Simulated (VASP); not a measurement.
# Mg (Fm-3m) in VASP: notebook

Runs on Mg. Level: r2SCAN. Tasks: single point, relaxation of cell and atoms.

Program: VASP 6.6.1. These are calculated values, not measurements. Logs are shortened: lines on timing, memory, paths and dates and some standing lists are left out, and cuts for length are marked.

## (1) The cell of the first run

The structure is cubic, space group Fm-3m (No. 225). The conventional cell has a = 4.494 Å, b = 4.494 Å, c = 4.494 Å, α = 90.00°, β = 90.00°, γ = 90.00°. Mg (site symmetry m-3m) has 12 Mg at 3.18 Å within 4.2 Å.

This isn't the form of Mg at room conditions, which is hcp.

## (2) Single point, r2SCAN

The input, POSCAR:

```
Mg
1.0
    0.0000000000      2.2469820885      2.2469820885
    2.2469820885      0.0000000000      2.2469820885
    2.2469820885      2.2469820885      0.0000000000
Mg
1
Direct
    0.0000000000      0.0000000000      0.0000000000
```

The input, INCAR.step1:

```
SYSTEM = Mg
ALGO     = Normal         ! electronic algorithm
EDIFF    = 1E-5           ! SCF threshold, eV
ENCUT    = 660            ! plane-wave cutoff, eV
GGA      = PE             ! functional
GGA_COMPAT= .FALSE.      
ISMEAR   = -1             ! smearing method
LASPH    = .TRUE.         ! aspherical terms in the spheres
LCHARG   = .FALSE.        ! write CHGCAR
LREAL    = .FALSE.        ! projectors in reciprocal space
LWAVE    = .TRUE.         ! write WAVECAR
NBANDS   = 7              ! bands
NELM     = 120            ! most SCF steps
PREC     = Accurate       ! precision mode
SIGMA    = 0.1            ! smearing width, eV
```

The input, INCAR.step2:

```
SYSTEM = Mg
ALGO     = Normal         ! electronic algorithm
EDIFF    = 1E-6           ! SCF threshold, eV
ENCUT    = 660            ! plane-wave cutoff, eV
GGA_COMPAT= .FALSE.      
ISIF     = 2              ! what is computed and relaxed
ISMEAR   = -1             ! smearing method
ISTART   = 1            
LASPH    = .TRUE.         ! aspherical terms in the spheres
LCHARG   = .FALSE.        ! write CHGCAR
LMIXTAU  = .TRUE.       
LREAL    = .FALSE.        ! projectors in reciprocal space
LWAVE    = .FALSE.        ! write WAVECAR
METAGGA  = R2SCAN         ! meta-GGA
NBANDS   = 7              ! bands
NELM     = 120            ! most SCF steps
PREC     = Accurate       ! precision mode
SIGMA    = 0.1            ! smearing width, eV
```

The input, KPOINTS:

```
k-points
0
G
  9 9 9
  0 0 0
```

Potentials or basis: VASP PAW PBE potentials, release 64 (Mg).

Launch:

```console
$ cat potpaw_PBE.64/Mg/POTCAR > POTCAR
$ cp INCAR.step1 INCAR
$ mpirun -np 1 vasp_std > vasp.out
$ cp INCAR.step2 INCAR
$ mpirun -np 1 vasp_std > vasp.out
```

OUTCAR:

```text
SYSTEM = Mg
   EDIFF = 1E-6
   ENCUT = 660
   ISIF = 2
   ISMEAR = -1
   ISTART = 1
   LASPH = .TRUE.
   LREAL = .FALSE.
   METAGGA = R2SCAN
   NELM = 120
   PREC = Accurate

 ion  position               nearest neighbor table
   1  0.000  0.000  0.000-

  LATTYP: Found a face centered cubic cell.
 ALAT       =     4.4939641770

  Lattice vectors:

 A1 = (   0.0000000000,   2.2469820885,   2.2469820885)
 A2 = (   2.2469820885,   0.0000000000,   2.2469820885)
 A3 = (   2.2469820885,   2.2469820885,   0.0000000000)

Analysis of symmetry for initial positions (statically):
=====================================================================
 Subroutine PRICEL returns:
 Original cell was already a primitive cell.

 Routine SETGRP: Setting up the symmetry group for a
 face centered cubic supercell.

 Subroutine GETGRP returns: Found 48 space group operations
 (whereof 48 operations were pure point group operations)
 out of a pool of 48 trial point group operations.

The static configuration has the point symmetry O_h .

Analysis of symmetry for dynamics (positions and initial velocities):
=====================================================================
 Subroutine PRICEL returns:
 Original cell was already a primitive cell.

 Routine SETGRP: Setting up the symmetry group for a
 face centered cubic supercell.

 Subroutine GETGRP returns: Found 48 space group operations
 (whereof 48 operations were pure point group operations)
 out of a pool of 48 trial point group operations.

The dynamic configuration has the point symmetry O_h .

 Subroutine INISYM returns: Found 48 space group operations
 (whereof 48 operations are pure point group operations),
 and found     1 'primitive' translations

----------------------------------------------------------------------------------------

                                     Primitive cell

  volume of cell :      22.6897

  direct lattice vectors                    reciprocal lattice vectors
     0.000000000  2.246982088  2.246982088    -0.222520688  0.222520688  0.222520688
     2.246982088  0.000000000  2.246982088     0.222520688 -0.222520688  0.222520688
     2.246982088  2.246982088  0.000000000     0.222520688  0.222520688 -0.222520688

  length of vectors
     3.177712544  3.177712544  3.177712544     0.385417137  0.385417137  0.385417137

  position of ions in fractional coordinates (direct lattice)
     0.000000000  0.000000000  0.000000000

  ion indices of the primitive-cell ions
   primitive index   ion index
                 1           1

----------------------------------------------------------------------------------------

 KPOINTS: k-points

Automatic generation of k-mesh.
 Grid dimensions read from file:
 generate k-points for:    9    9    9

 Generating k-lattice:

  Cartesian coordinates                     Fractional coordinates (reciprocal lattice)
    -0.024724521  0.024724521  0.024724521     0.111111111  0.000000000  0.000000000
     0.024724521 -0.024724521  0.024724521     0.000000000  0.111111111  0.000000000
     0.024724521  0.024724521 -0.024724521     0.000000000  0.000000000  0.111111111

  Length of vectors
     0.042824126  0.042824126  0.042824126

  Shift w.r.t. Gamma in fractional coordinates (k-lattice)
     0.000000000  0.000000000  0.000000000

 Subroutine IBZKPT returns following result:
 ===========================================

 Found     35 irreducible k-points:

 Following reciprocal coordinates:
            Coordinates               Weight
  0.000000  0.000000  0.000000      1.000000
  0.111111  0.000000  0.000000      8.000000
  0.222222  0.000000  0.000000      8.000000
  0.333333  0.000000  0.000000      8.000000
  0.444444  0.000000  0.000000      8.000000
  0.111111  0.111111  0.000000      6.000000
[... 16 lines left out ...]
 -0.333333  0.333333  0.000000     12.000000
  0.444444  0.444444  0.000000      6.000000
 [... further k-points ...]
   k-points           NKPTS =     35   k-points in BZ     NKDIM =     35   number of bands    NBANDS=      7
   number of dos      NEDOS =    301   number of ions     NIONS =      1
   total plane-waves  NPLWV =  21952
   dimension x,y,z NGX =    28 NGY =   28 NGZ =   28
   dimension x,y,z NGXF=    56 NGYF=   56 NGZF=   56
   ions per type =               1
   NGX,Y,Z   is equivalent  to a cutoff of  14.65, 14.65, 14.65 a.u.
   NGXF,Y,Z  is equivalent  to a cutoff of  29.30, 29.30, 29.30 a.u.
 SYSTEM =  Mg
   PREC   = accura    normal or accurate (medium, high low for compatibility)
   ISTART =      1    job   : 0-new  1-cont  2-samecut
   ICHARG =      0    charge: 1-file 2-atom 10-const
   ISPIN  =      1    spin polarized calculation?
   LNONCOLLINEAR =      F non collinear calculations
   LSORBIT =      F    spin-orbit coupling
   LASPH  =      T    aspherical Exc in radial PAW
   ENCUT  =  660.0 eV  48.51 Ry    6.96 a.u.   6.66  6.66  6.66*2*pi/ulx,y,z
   NELM   =    120;   NELMIN=  2; NELMDL=  0     # of ELM steps
   EDIFF  = 0.1E-05   stopping-criterion for ELM
   LREAL  =      F    real-space projection
   EDIFFG = 0.1E-04   stopping-criterion for IOM
   NSW    =      0    number of steps for IOM
   IBRION =     -1    ionic relax: 0-MD 1-quasi-New 2-CG
   NFREE  =      0    steps in history (QN), initial steepest desc. (CG)
   ISIF   =      2    stress and relaxation
   ISYM   =      2    0-nonsym 1-usesym 2-fastsym
   POTIM  = 0.5000    time-step for ionic-motion
   TEBEG  =    0.0;   TEEND  =   0.0 temperature during run
   PSTRESS=    0.0 pullay stress
   NELECT =       2.0000    total number of electrons
   NUPDOWN=      -1.0000    fix difference up-down
   EMIN   =  10.00;   EMAX   =-10.00  energy-range for DOS
   EFERMI =   0.00;   METHOD = LEGACY
   ISMEAR =    -1;   SIGMA  =   0.10  broadening in eV -4-tet -1-fermi 0-gaus
   EFERMI_NEDOS =   21; number of points for ismear=-14 and -15
   IALGO  =     38    algorithm
   IMIX   =      4    mixing-type and parameters
     AMIX     =   0.40;   BMIX     =  1.00
     AMIX_MAG =   1.60;   BMIX_MAG =  1.00
  volume/ion in A,a.u.               =      22.69       153.12
  Fermi-wavevector in a.u.,A,eV,Ry     =   0.728577  1.376810  7.222297  0.530824
  Thomas-Fermi vector in A             =   1.820084
   LORBIT       =      0    0 simple, 1 ext, 2 COOP (PROOUT), +10 PAW based schemes
   METAGGA = R2SCAN    functional components
   LHFCALC =     F    Hartree Fock is set to
   AEXX    =    0.0000 exact exchange contribution
   IVDW    =     0    specifies the selected vdW correction
   LEPSILON=     F    determine dielectric tensor
   LRPA    =     F    only Hartree local field effects (RPA)
 non-spin polarized calculation
  energy-cutoff  :      660.00
  volume of cell :       22.69
 maximum number of plane-waves:       895
   NGX = 13   NGY = 13   NGZ = 13

 number of electron       2.0000000 magnetization

 Free energy of the ion-electron system (eV)
  ---------------------------------------------------
  ext. energy  EPLUGINS =         0.00000000
  ---------------------------------------------------
  free energy    TOTEN  =        -4.13297344 eV

  energy without entropy =       -4.11952650  energy(sigma->0) =       -4.12624997

 E-fermi :   2.6618     XC(G=0):  -9.0798

 val. band max:        2.6262747155   @ k =  -0.4444   0.2222   0.0000
 cond. band min:       2.7445187116   @ k =  -0.3333   0.4444   0.2222
 fundamental gap:      0.1182439961
 Fermi energy:         2.6617798214

 k-point     1 :       0.0000    0.0000    0.0000
  band No.  band energies     occupation
      1      -4.7362      2.00000
      2      15.9590      0.00000
      3      15.9590      0.00000
      4      15.9590      0.00000
      5      18.2742      0.00000
      6      18.2742      0.00000
      7      18.2742      0.00000

 k-point     2 :       0.1111    0.0000    0.0000
  band No.  band energies     occupation
      1      -4.4418      2.00000
      2      12.7762      0.00000
      3      15.4628      0.00000
      4      15.4628      0.00000
      5      17.9574      0.00000
      6      19.2647      0.00000
      7      19.2647      0.00000

 k-point     3 :       0.2222    0.0000    0.0000
  band No.  band energies     occupation
      1      -3.5637      2.00000
      2       8.9365      0.00000
      3      14.8659      0.00000
      4      14.8659      0.00000
      5      17.3828      0.00000
      6      18.7943      0.00000
      7      18.7943      0.00000

 k-point     4 :       0.3333    0.0000    0.0000
  band No.  band energies     occupation
      1      -2.1183      2.00000
      2       5.4649      0.00000
      3      14.6233      0.00000
      4      14.6233      0.00000
      5      17.0900      0.00000
      6      17.1255      0.00000
      7      17.1255      0.00000

 k-point     5 :       0.4444    0.0000    0.0000
  band No.  band energies     occupation
      1      -0.1482      2.00000
      2       2.4748      1.73298
      3      14.7228      0.00000
      4      14.7228      0.00000
      5      16.0541      0.00000
      6      16.0541      0.00000
      7      17.1182      0.00000
[... 161 lines left out ...]
 k-point    22 :      -0.4444    0.3333    0.0000
  band No.  band energies     occupation
      1       2.0309      1.99637
      2       4.4548      0.00000
      3       5.8496      0.00000
      4      10.9668      0.00000
      5      12.1523      0.00000
      6      18.3582      0.00000
      7      23.8499      0.00000

 k-point    23 :      -0.3333    0.3333    0.0000
  band No.  band energies     occupation
      1       2.0489      1.99565
      2       4.0069      0.00000
      3       5.5284      0.00000
      4      11.7139      0.00000
      5      13.0704      0.00000
      6      21.8310      0.00000
      7      22.7615      0.00000

 k-point    24 :       0.4444    0.4444    0.0000
  band No.  band energies     occupation
      1       1.3182      2.00000
      2       4.8447      0.00000
      3       9.2549      0.00000
      4      10.3064      0.00000
      5      10.3064      0.00000
      6      13.6999      0.00000
      7      27.6366      0.00000

 [... further k-points ...]

------------------------ aborting loop because EDIFF is reached ----------------------------------------

  FORCE on cell =-STRESS in cart. coord.  units (eV):
  Direction    XX          YY          ZZ          XY          YZ          ZX
  --------------------------------------------------------------------------------------
  -------------------------------------------------------------------------------------
  Total       -0.0362524     -0.0362524     -0.0362524      0.0000000     -0.0000000      0.0000000
  in kB       -2.5598760     -2.5598760     -2.5598760      0.0000000     -0.0000000      0.0000000
  external PRESSURE =      -2.5598760 kB  Pullay stress =       0.0000000 kB

 VOLUME and BASIS-vectors are now :
 -----------------------------------------------------------------------------
  energy-cutoff  :      660.00
  volume of cell :       22.69
      direct lattice vectors                 reciprocal lattice vectors
     0.000000000  2.246982088  2.246982088    -0.222520688  0.222520688  0.222520688
     2.246982088  0.000000000  2.246982088     0.222520688 -0.222520688  0.222520688
     2.246982088  2.246982088  0.000000000     0.222520688  0.222520688 -0.222520688

 POSITION                                       TOTAL-FORCE (eV/Angst)
 -----------------------------------------------------------------------------------
      0.00000      0.00000      0.00000        -0.000000     -0.000000      0.000000
 -----------------------------------------------------------------------------------
    total drift:                               -0.000000     -0.000000      0.000000

  FREE ENERGIE OF THE ION-ELECTRON SYSTEM (eV)
  ---------------------------------------------------
  free  energy   TOTEN  =        -4.1329734402 eV

  energy  without entropy=       -4.1195265006  energy(sigma->0) =       -4.12624997
```

Wall time 68 s (1 thread of Intel Xeon 8259CL, shared host); peak memory 0.16 GiB.

Results:

- Free energy: -4.1330 eV
- Pressure: -0.3 GPa
- Band gap on the k mesh: zero (bands 1 and 2 overlap by 1.39 eV)

Caveat: the PAW data sets were made with another functional, which shifts forces and pressure a little.

## (3) Relaxation of cell and atoms, r2SCAN

This run uses another cell than the first one, of 23.24 Å³/atom.

The input, POSCAR:

```
Mg
1.0
    0.0000000000      2.2650000000      2.2650000000
    2.2650000000      0.0000000000      2.2650000000
    2.2650000000      2.2650000000      0.0000000000
Mg
1
Direct
    0.0000000000      0.0000000000      0.0000000000
```

The input, INCAR.step1:

```
PREC     = Accurate       # precision mode
ENCUT    = 660            # plane-wave cutoff, eV
ISMEAR   = -1             # smearing method
SIGMA    = 0.1            # smearing width, eV
LREAL    = False          # projectors in reciprocal space
LASPH    = True           # aspherical terms in the spheres
NELM     = 120            # most SCF steps
GGA      = PE             # functional
ALGO     = Normal         # electronic algorithm
EDIFF    = 1E-5           # SCF threshold, eV
LWAVE    = True           # write WAVECAR
LCHARG   = False          # write CHGCAR
GGA_COMPAT= False        
IBRION   = 2              # ionic algorithm
ISIF     = 3              # what is computed and relaxed
EDIFFG   = -0.005         # ionic threshold
NELMIN   = 4            
NSW      = 100            # ionic steps
```

The input, INCAR.step2:

```
PREC     = Accurate       # precision mode
ENCUT    = 660            # plane-wave cutoff, eV
EDIFF    = 1E-7           # SCF threshold, eV
ISMEAR   = -1             # smearing method
SIGMA    = 0.1            # smearing width, eV
LREAL    = False          # projectors in reciprocal space
LASPH    = True           # aspherical terms in the spheres
NELM     = 120            # most SCF steps
ALGO     = Normal         # electronic algorithm
ISIF     = 3              # what is computed and relaxed
LWAVE    = False          # write WAVECAR
LCHARG   = False          # write CHGCAR
METAGGA  = R2SCAN         # meta-GGA
LMIXTAU  = True         
IBRION   = 2              # ionic algorithm
NSW      = 80             # ionic steps
EDIFFG   = -0.02          # ionic threshold
ISTART   = 1            
GGA_COMPAT= False        
NELMIN   = 4
```

The input, KPOINTS:

```
regular mesh
0
Gamma
  9 9 9
```

Potentials or basis: VASP PAW PBE potentials, release 64 (Mg).

Launch:

```console
$ cat potpaw_PBE.64/Mg/POTCAR > POTCAR
$ cp INCAR.step1 INCAR
$ mpirun -np 1 vasp_std > vasp.out
$ cp INCAR.step2 INCAR
$ mpirun -np 1 vasp_std > vasp.out
```

Run time: 2.4 min. Hardware: 1 thread of Intel Xeon 8259CL, shared host; peak memory 0.17 GiB.

The run converged. Its results:

```
Free energy                           : -4.1331 eV
Relaxed volume                        : 22.55 Å³/atom
Relaxed cell                          : a = 3.171 Å, b = 3.171 Å, c = 3.171 Å, α = 60.00°, β = 60.00°, γ = 60.00°
Space group after relaxing (to 0.1 Å) : Fm-3m (No. 225)
Energy gained by relaxing             : 2.6 meV/atom
Ionic steps                           : 3
Pressure after relaxing               : 0.0 GPa
Band gap on the k mesh                : zero (bands 1 and 2 overlap by 1.39 eV)
```

The path:
| step | energy change (eV) | largest force (eV/Å) | pressure (GPa) | volume (Å³) |
| --- | --- | --- | --- | --- |
| 1 | 0.0000 | 0.0000 | -1.13 | 23.24 |
| 2 | -0.0024 | 0.0000 | -0.26 | 22.69 |
| 3 | -0.0026 | 0.0000 | -0.01 | 22.55 |

Final structure:
```xyz
1
Lattice="0.0000 2.2424 2.2424 2.2424 0.0000 2.2424 2.2424 2.2424 0.0000" Properties=species:S:1:pos:R:3 pbc="T T T"
Mg    0.0000    0.0000    0.0000
```

Levels at points of the mesh, in eV from the Fermi level:
| k point | band 1 | band 2 | band 3 | band 4 | band 5 |
| --- | --- | --- | --- | --- | --- |
| (0.00, 0.00, 0.00) | -7.43 | 13.34 | 13.34 | 13.34 | 15.69 |

Caveat: the PAW data sets were made with another functional, which shifts forces and pressure a little.

The gap in the log of VASP goes by the Fermi energy; the results here count the filled bands.